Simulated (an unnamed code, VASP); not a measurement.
# GaSb in VASP and in the unnamed code

```
CELL_PARAMETERS angstrom
-1.66406 2.54895 2.83204
1.66406 -2.54895 2.83204
1.66406 2.54895 -2.83204
ATOMIC_POSITIONS crystal
Ga 0.00000 0.00000 0.00000
Sb 0.50000 0.50000 0.00000
```

Change from the starting cell: volume 24.025 Å^3 an atom, stretch along a over the lengths across it, relative to the relaxed cell 1.0549.

Alike in both runs: task single point; functional PBE; k mesh 18 × 18 × 18; occupations gaussian, width 0.15 eV; no spin polarisation.

```csv
,VASP,unnamed code
version,VASP 6.6.1,unnamed code
potentials or method,"VASP PAW PBE potentials, release 64 (Ga_d, Sb)","scalar-relativistic, plane waves, PAW"
plane-wave cutoff (eV),520,420
valence electrons in the cell,18,28
```

```csv
,VASP,unnamed code,unnamed code less VASP
gap on the k mesh at the Fermi level (eV),none,none,-
pressure (GPa),0.2,0.2,0.00
"traceless stress, the component that is largest in VASP (GPa)",1.99,1.96,-0.029
```

A gap of «none» marks a metal or a gap that the smearing closes. VASP's potentials hold 18 valence electrons a cell and the unnamed code's 28, so a difference there can come from the potentials and not from the codes.

Neither program's run includes spin-orbit coupling.

How long it took:

|  | VASP | unnamed code |
| --- | --- | --- |
| wall time | not given | 15 s |
| run on | 1 core | 2 threads |
| processor | Intel Xeon 8259CL | Intel Xeon Platinum 8488C (Sapphire Rapids) |
| launch command | `mpirun -np 1 vasp_std > vasp.out` | `dft run input.yaml --threads 2 --pin off --max-ram 4096MiB --backend cpu --events-out ev --progress --plain --runs-dir out` |

Each run was timed once on a shared host, so it is rough. A run may also have computed things that aren't shown. The unnamed code was a development build. These times show the scale of the cost.
